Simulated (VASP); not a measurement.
A run of VASP 6.6.1 is set up as follows.

File INCAR:

```
PREC = Accurate
ENCUT = 520
EDIFF = 1E-7
ISMEAR = -1
SIGMA = 0.02
LREAL = F
LASPH = T
NELM = 80
ALGO = Normal
ISIF = 2
LWAVE = F
LCHARG = F
LDIPOL = T
IDIPOL = 3
DIPOL = 0.5 0.5 0.313
NBANDS = 15
```

The input KPOINTS:

```
Automatic mesh
0
Gamma
  12 12 1
```

File POSCAR:

```
SiSO
1.0
    2.9029465593      0.0000000000      0.0000000000
   -1.4514732796      2.5140254662      0.0000000000
    0.0000000000      0.0000000000     28.7492293624
Si O S
1 1 1
Direct
    0.3333333333      0.6666666667      0.3187857182
    0.6666666667      0.3333333333      0.3535721247
    0.6666666667      0.3333333333      0.2667977657
```

Potentials or basis: VASP PAW LDA potentials, release 64 (Si, O, S).

Launch:

```sh
$ cat potpaw_LDA.64/Si/POTCAR potpaw_LDA.64/O/POTCAR potpaw_LDA.64/S/POTCAR > POTCAR
$ mpirun -np 1 vasp_std > vasp.out
```

Predict the largest force.

0.071 eV/Å.

Predict the band gap on the k mesh.

zero (filled and empty bands touch).

Forces in eV/Å, atoms in the order of the input:
```
Si   0.000  0.000 -0.071
O    0.000  0.000  0.049
S    0.000  0.000  0.022
```

Cost: the LDA single point behind this (3 atoms in its input) took 55 s (wall time) on one MPI rank of Intel Xeon 6975P-C (Granite Rapids). The host was shared with other jobs.
